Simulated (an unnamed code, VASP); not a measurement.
## Ni in VASP and in the unnamed code

```xyz
2
Lattice="0.0000 3.5171 3.5171 1.7586 0.0000 1.7586 1.7586 1.7586 0.0000" Properties=species:S:1:pos:R:3 pbc="T T T"
Ni    0.0000    0.0000    0.0000
Ni    0.0000    1.7586    1.7586
```

Change from the starting cell: parallel moments scaled by 0.2, plain SCF.

Alike in both runs: task single point; functional r2SCAN; k mesh 7 × 14 × 14; occupations fermi-dirac, width 0.1 eV; collinear spin.

|  | VASP | unnamed code |
| --- | --- | --- |
| version | VASP 6.6.1 | unnamed code |
| potentials or method | VASP PAW PBE potentials, release 64 (Ni) | PAW, plane waves, scalar-relativistic |
| plane-wave cutoff (eV) | 660 | 500 |
| valence electrons in the cell | 20 | 36 |

|  | VASP | unnamed code | unnamed code less VASP |
| --- | --- | --- | --- |
| pressure (GPa) | -6.2 | -6.4 | -0.22 |
| net moment per atom (μB) | 0.74 | 0.75 | +0.014 |
| size of the moment on the site where the two differ most (μB) | 0.76 | 0.82 | +0.059 |

VASP's potentials were made for PBE, not for r2SCAN. Site moments also hang on the region over which each program counts them. VASP's potentials hold 20 valence electrons a cell and the unnamed code's 36, so a difference there can come from the potentials and not from the codes. The unnamed code's warnings: stability check not made.
